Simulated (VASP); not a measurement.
# Bi (Pm-3m) in VASP: single point with LDA

Aim: the single point of Bi with LDA.

Everything below comes from runs of VASP 6.6.1. Logs are shortened: lines on timing, memory, paths and dates and some standing lists are left out, and cuts for length are marked.

## Step 1: The cell of the first run

It takes space group Pm-3m (No. 221, cubic). Conventional cell: a = 4.428 Å, b = 4.428 Å, c = 4.428 Å, α = 90.00°, β = 90.00°, γ = 90.00°. Bi (site symmetry m-3m) has 6 Bi at 4.43 Å within 5.8 Å.

## Step 2: Single point, LDA

The input, INCAR:

```
PREC = Accurate ; ENCUT = 500
EDIFF = 1E-6 ; ISMEAR = -1
SIGMA = 0.1 ; LREAL = F
LASPH = T ; NELM = 120
ALGO = Normal ; ISIF = 2
LWAVE = F ; LCHARG = F
GGA = CA ; NBANDS = 14
GGA_COMPAT = F
```

The input, KPOINTS:

```
Automatic mesh
0
Gamma
  5 5 5
```

The input, POSCAR:

```
Bi
1.0
    4.4281130000      0.0000000000      0.0000000000
    0.0000000000      4.4281130000      0.0000000000
    0.0000000000      0.0000000000      4.4281130000
Bi
1
Direct
    0.0000000000      0.0000000000      0.0000000000
```

Potentials or basis: VASP PAW LDA potentials, release 64 (Bi_d).

Run with:

```
$ cat potpaw_LDA.64/Bi_d/POTCAR > POTCAR
$ mpirun -np 1 vasp_std > vasp.out
```

OUTCAR:

```text
PREC = Accurate
   ENCUT = 500
   EDIFF = 1E-6
   ISMEAR = -1
   LREAL = F
   LASPH = T
   NELM = 120
   ISIF = 2
   GGA = CA

 ion  position               nearest neighbor table
   1  0.000  0.000  0.000-

  LATTYP: Found a simple cubic cell.
 ALAT       =     4.4281130000

  Lattice vectors:

 A1 = (   4.4281130000,   0.0000000000,   0.0000000000)
 A2 = (   0.0000000000,   4.4281130000,   0.0000000000)
 A3 = (   0.0000000000,   0.0000000000,   4.4281130000)

Analysis of symmetry for initial positions (statically):
=====================================================================
 Subroutine PRICEL returns:
 Original cell was already a primitive cell.

 Routine SETGRP: Setting up the symmetry group for a
 simple cubic supercell.

 Subroutine GETGRP returns: Found 48 space group operations
 (whereof 48 operations were pure point group operations)
 out of a pool of 48 trial point group operations.

The static configuration has the point symmetry O_h .

Analysis of symmetry for dynamics (positions and initial velocities):
=====================================================================
 Subroutine PRICEL returns:
 Original cell was already a primitive cell.

 Routine SETGRP: Setting up the symmetry group for a
 simple cubic supercell.

 Subroutine GETGRP returns: Found 48 space group operations
 (whereof 48 operations were pure point group operations)
 out of a pool of 48 trial point group operations.

The dynamic configuration has the point symmetry O_h .

 Subroutine INISYM returns: Found 48 space group operations
 (whereof 48 operations are pure point group operations),
 and found     1 'primitive' translations

----------------------------------------------------------------------------------------

                                     Primitive cell

  volume of cell :      86.8273

  direct lattice vectors                    reciprocal lattice vectors
     4.428113000  0.000000000  0.000000000     0.225829829  0.000000000  0.000000000
     0.000000000  4.428113000  0.000000000     0.000000000  0.225829829  0.000000000
     0.000000000  0.000000000  4.428113000     0.000000000  0.000000000  0.225829829

  length of vectors
     4.428113000  4.428113000  4.428113000     0.225829829  0.225829829  0.225829829

  position of ions in fractional coordinates (direct lattice)
     0.000000000  0.000000000  0.000000000

  ion indices of the primitive-cell ions
   primitive index   ion index
                 1           1

----------------------------------------------------------------------------------------

 KPOINTS: Automatic mesh

Automatic generation of k-mesh.
 Grid dimensions read from file:
 generate k-points for:    5    5    5

 Generating k-lattice:

  Cartesian coordinates                     Fractional coordinates (reciprocal lattice)
     0.045165966  0.000000000  0.000000000     0.200000000  0.000000000  0.000000000
     0.000000000  0.045165966  0.000000000     0.000000000  0.200000000  0.000000000
     0.000000000  0.000000000  0.045165966     0.000000000  0.000000000  0.200000000

  Length of vectors
     0.045165966  0.045165966  0.045165966

  Shift w.r.t. Gamma in fractional coordinates (k-lattice)
     0.000000000  0.000000000  0.000000000

 Subroutine IBZKPT returns following result:
 ===========================================

 Found     10 irreducible k-points:

 Following reciprocal coordinates:
            Coordinates               Weight
  0.000000  0.000000  0.000000      1.000000
  0.200000  0.000000  0.000000      6.000000
  0.400000  0.000000  0.000000      6.000000
  0.200000  0.200000  0.000000     12.000000
  0.400000  0.200000  0.000000     24.000000
  0.400000  0.400000  0.000000     12.000000
  0.200000  0.200000  0.200000      8.000000
  0.400000  0.200000  0.200000     24.000000
  0.400000  0.400000  0.200000     24.000000
  0.400000  0.400000  0.400000      8.000000
   k-points           NKPTS =     10   k-points in BZ     NKDIM =     10   number of bands    NBANDS=     14
   number of dos      NEDOS =    301   number of ions     NIONS =      1
   total plane-waves  NPLWV =  32768
   dimension x,y,z NGX =    32 NGY =   32 NGZ =   32
   dimension x,y,z NGXF=    64 NGYF=   64 NGZF=   64
   ions per type =               1
   NGX,Y,Z   is equivalent  to a cutoff of  12.01, 12.01, 12.01 a.u.
   NGXF,Y,Z  is equivalent  to a cutoff of  24.03, 24.03, 24.03 a.u.
 SYSTEM =  unknown system
   PREC   = accura    normal or accurate (medium, high low for compatibility)
   ISTART =      0    job   : 0-new  1-cont  2-samecut
   ICHARG =      2    charge: 1-file 2-atom 10-const
   ISPIN  =      1    spin polarized calculation?
   LNONCOLLINEAR =      F non collinear calculations
   LSORBIT =      F    spin-orbit coupling
   LASPH  =      T    aspherical Exc in radial PAW
   ENCUT  =  500.0 eV  36.75 Ry    6.06 a.u.   8.07  8.07  8.07*2*pi/ulx,y,z
   NELM   =    120;   NELMIN=  2; NELMDL= -5     # of ELM steps
   EDIFF  = 0.1E-05   stopping-criterion for ELM
   LREAL  =      F    real-space projection
   EDIFFG = 0.1E-04   stopping-criterion for IOM
   NSW    =      0    number of steps for IOM
   IBRION =     -1    ionic relax: 0-MD 1-quasi-New 2-CG
   NFREE  =      0    steps in history (QN), initial steepest desc. (CG)
   ISIF   =      2    stress and relaxation
   ISYM   =      2    0-nonsym 1-usesym 2-fastsym
   POTIM  = 0.5000    time-step for ionic-motion
   TEBEG  =    0.0;   TEEND  =   0.0 temperature during run
   PSTRESS=    0.0 pullay stress
   NELECT =      15.0000    total number of electrons
   NUPDOWN=      -1.0000    fix difference up-down
   EMIN   =  10.00;   EMAX   =-10.00  energy-range for DOS
   EFERMI =   0.00;   METHOD = LEGACY
   ISMEAR =    -1;   SIGMA  =   0.10  broadening in eV -4-tet -1-fermi 0-gaus
   EFERMI_NEDOS =   21; number of points for ismear=-14 and -15
   IALGO  =     38    algorithm
   IMIX   =      4    mixing-type and parameters
     AMIX     =   0.40;   BMIX     =  1.00
     AMIX_MAG =   1.60;   BMIX_MAG =  1.00
  volume/ion in A,a.u.               =      86.83       585.94
  Fermi-wavevector in a.u.,A,eV,Ry     =   0.911773  1.723000 11.310922  0.831329
  Thomas-Fermi vector in A             =   2.036091
   LORBIT       =      0    0 simple, 1 ext, 2 COOP (PROOUT), +10 PAW based schemes
   GGA     = CA    functional components
   LHFCALC =     F    Hartree Fock is set to
   AEXX    =    0.0000 exact exchange contribution
   IVDW    =     0    specifies the selected vdW correction
   LEPSILON=     F    determine dielectric tensor
   LRPA    =     F    only Hartree local field effects (RPA)
 non-spin polarized calculation
  energy-cutoff  :      500.00
  volume of cell :       86.83
 maximum number of plane-waves:      2230
   NGX = 17   NGY = 17   NGZ = 17

 number of electron      14.9999994 magnetization

 Free energy of the ion-electron system (eV)
  ---------------------------------------------------
  ext. energy  EPLUGINS =         0.00000000
  ---------------------------------------------------
  free energy    TOTEN  =        -2.15903444 eV

  energy without entropy =       -2.08532153  energy(sigma->0) =       -2.12217799

 E-fermi :  -0.5505     XC(G=0):  -6.3425

 val. band max:       -0.7425933015   @ k =   0.2000   0.2000   0.2000
 cond. band min:      -0.5088172147   @ k =   0.2000   0.2000   0.0000
 fundamental gap:      0.2337760868
 Fermi energy:        -0.5505106570

 k-point     1 :       0.0000    0.0000    0.0000
  band No.  band energies     occupation
      1     -23.3425      2.00000
      2     -23.3425      2.00000
      3     -23.3363      2.00000
      4     -23.3363      2.00000
      5     -23.3363      2.00000
      6     -10.9411      2.00000
      7       0.3473      0.00025
      8       0.3473      0.00025
      9       0.3473      0.00025
     10       2.5722      0.00000
     11       5.5195      0.00000
     12       5.5195      0.00000
     13      10.7931      0.00000
     14      10.7931      0.00000

 k-point     2 :       0.2000    0.0000    0.0000
  band No.  band energies     occupation
      1     -23.3424      2.00000
      2     -23.3391      2.00000
      3     -23.3371      2.00000
      4     -23.3371      2.00000
      5     -23.3363      2.00000
      6     -10.8700      2.00000
      7      -0.7991      1.84633
      8       0.4538      0.00009
      9       0.4538      0.00009
     10       3.3738      0.00000
     11       5.7548      0.00000
     12       6.6670      0.00000
     13       9.2430      0.00000
     14       9.3709      0.00000

 k-point     3 :       0.4000    0.0000    0.0000
  band No.  band energies     occupation
      1     -23.3423      2.00000
      2     -23.3383      2.00000
      3     -23.3383      2.00000
      4     -23.3362      2.00000
      5     -23.3337      2.00000
      6     -10.7476      2.00000
      7      -1.9158      2.00000
      8       0.6417      0.00001
      9       0.6417      0.00001
     10       4.2747      0.00000
     11       6.3251      0.00000
     12       6.5832      0.00000
     13       8.1338      0.00000
     14       8.1338      0.00000
[... 86 lines left out ...]
 k-point     9 :       0.4000    0.4000    0.2000
  band No.  band energies     occupation
      1     -23.3404      2.00000
      2     -23.3390      2.00000
      3     -23.3390      2.00000
      4     -23.3345      2.00000
      5     -23.3291      2.00000
      6     -10.4993      2.00000
      7      -1.3595      1.99939
      8      -1.2945      1.99883
      9      -0.0195      0.00983
     10       4.0801      0.00000
     11       6.1248      0.00000
     12       6.3747      0.00000
     13       8.0293      0.00000
     14       9.0368      0.00000

 k-point    10 :       0.4000    0.4000    0.4000
  band No.  band energies     occupation
      1     -23.3403      2.00000
      2     -23.3403      2.00000
      3     -23.3403      2.00000
      4     -23.3290      2.00000
      5     -23.3290      2.00000
      6     -10.3887      2.00000
      7      -1.1184      1.99319
      8      -1.0418      1.98541
      9      -1.0418      1.98541
     10       4.5288      0.00000
     11       5.0009      0.00000
     12       5.0009      0.00000
     13       7.2273      0.00000
     14      11.2115      0.00000

------------------------ aborting loop because EDIFF is reached ----------------------------------------

  FORCE on cell =-STRESS in cart. coord.  units (eV):
  Direction    XX          YY          ZZ          XY          YZ          ZX
  --------------------------------------------------------------------------------------
  -------------------------------------------------------------------------------------
  Total       -2.7438807     -2.7438807     -2.7438807      0.0000000      0.0000000     -0.0000000
  in kB      -50.6313756    -50.6313756    -50.6313756      0.0000000      0.0000000     -0.0000000
  external PRESSURE =     -50.6313756 kB  Pullay stress =       0.0000000 kB

 VOLUME and BASIS-vectors are now :
 -----------------------------------------------------------------------------
  energy-cutoff  :      500.00
  volume of cell :       86.83
      direct lattice vectors                 reciprocal lattice vectors
     4.428113000  0.000000000  0.000000000     0.225829829  0.000000000  0.000000000
     0.000000000  4.428113000  0.000000000     0.000000000  0.225829829  0.000000000
     0.000000000  0.000000000  4.428113000     0.000000000  0.000000000  0.225829829

 POSITION                                       TOTAL-FORCE (eV/Angst)
 -----------------------------------------------------------------------------------
      0.00000      0.00000      0.00000         0.000000      0.000000      0.000000
 -----------------------------------------------------------------------------------
    total drift:                                0.000000     -0.000000      0.000000

  FREE ENERGIE OF THE ION-ELECTRON SYSTEM (eV)
  ---------------------------------------------------
  free  energy   TOTEN  =        -2.1590344377 eV

  energy  without entropy=       -2.0853215329  energy(sigma->0) =       -2.12217799
```

Run time: 3.7 s. Hardware: 1 thread of Intel Xeon Platinum 8559C (Emerald Rapids), shared host; peak memory 0.15 GiB.

What came out:

| Item | Value |
| --- | --- |
| Free energy | -2.1590 eV |
| Pressure | -5.1 GPa |

Levels at points of the mesh, in eV from the Fermi level:
| k point | band 5 | band 6 | band 7 | band 8 | band 9 | band 10 |
| --- | --- | --- | --- | --- | --- | --- |
| (0.00, 0.00, 0.00) | -22.79 | -10.39 | 0.90 | 0.90 | 0.90 | 3.12 |

Caveat: spin-orbit coupling is left out, which moves the levels of the heavy elements.
